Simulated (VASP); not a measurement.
Set up this calculation in VASP 6.6.1, as the native input.

* Task: single point
* Functional: PBEsol
* Potentials or basis: VASP PAW PBE potentials, release 64 (Zr_sv, H)
* Cutoff: 520 eV
* k mesh: 7 × 7 × 7
* Occupations: methfessel-paxton, width 0.1 eV
* Spin: no spin polarisation
* Dipole correction: no
* Further INCAR settings: ALGO = Normal; EDIFF = 1e-07; NBANDS = 14

The structure of ZrH2 lies in POSCAR:

```
ZrH2
1.0
   -0.0091000000      2.3863200000      2.4276100000
    2.3379500000      0.0316300000      2.3868800000
    2.3822100000      2.3898500000     -0.0126300000
Zr H
1 2
Direct
    0.0069155614      1.0011283200      0.9894811923
    0.7571800000      0.7451600000      0.7542700000
    0.2512000000      0.2591500000      0.2347700000
```

One way to write it, as run:

INCAR

```
SYSTEM = ZrH2
PREC     = Accurate       ! precision mode
ENCUT    = 520            ! plane-wave cutoff, eV
EDIFF    = 1E-7           ! SCF threshold, eV
ISMEAR   = 1              ! smearing method
SIGMA    = 0.1            ! smearing width, eV
LREAL    = .FALSE.        ! projectors in reciprocal space
LASPH    = .TRUE.         ! aspherical terms in the spheres
NELM     = 80             ! most SCF steps
ALGO     = Normal         ! electronic algorithm
ISIF     = 2              ! what is computed and relaxed
LWAVE    = .FALSE.        ! write WAVECAR
LCHARG   = .FALSE.        ! write CHGCAR
GGA      = PS             ! functional
NBANDS   = 14             ! bands
```

KPOINTS

```
Automatic mesh
0
G
  7 7 7
  0 0 0
```

Potentials or basis: VASP PAW PBE potentials, release 64 (Zr_sv, H).

Command:

```sh
$ cat potpaw_PBE.64/Zr_sv/POTCAR potpaw_PBE.64/H/POTCAR > POTCAR
$ mpirun -np 1 vasp_std > vasp.out
```

Results of the run:

```json
{"Pressure": "0.0 GPa", "Largest force": "0.312 eV/Å", "Band gap on the k mesh": "zero (bands 7 and 8 overlap by 0.47 eV)"}
```

Caveat: the PAW data sets were made with another functional, which shifts forces and pressure a little.

It took 51 s on 1 thread of Intel(R) Xeon(R) Platinum 8488C (Sapphire Rapids), with other jobs on the host, peak memory 0.21 GiB.
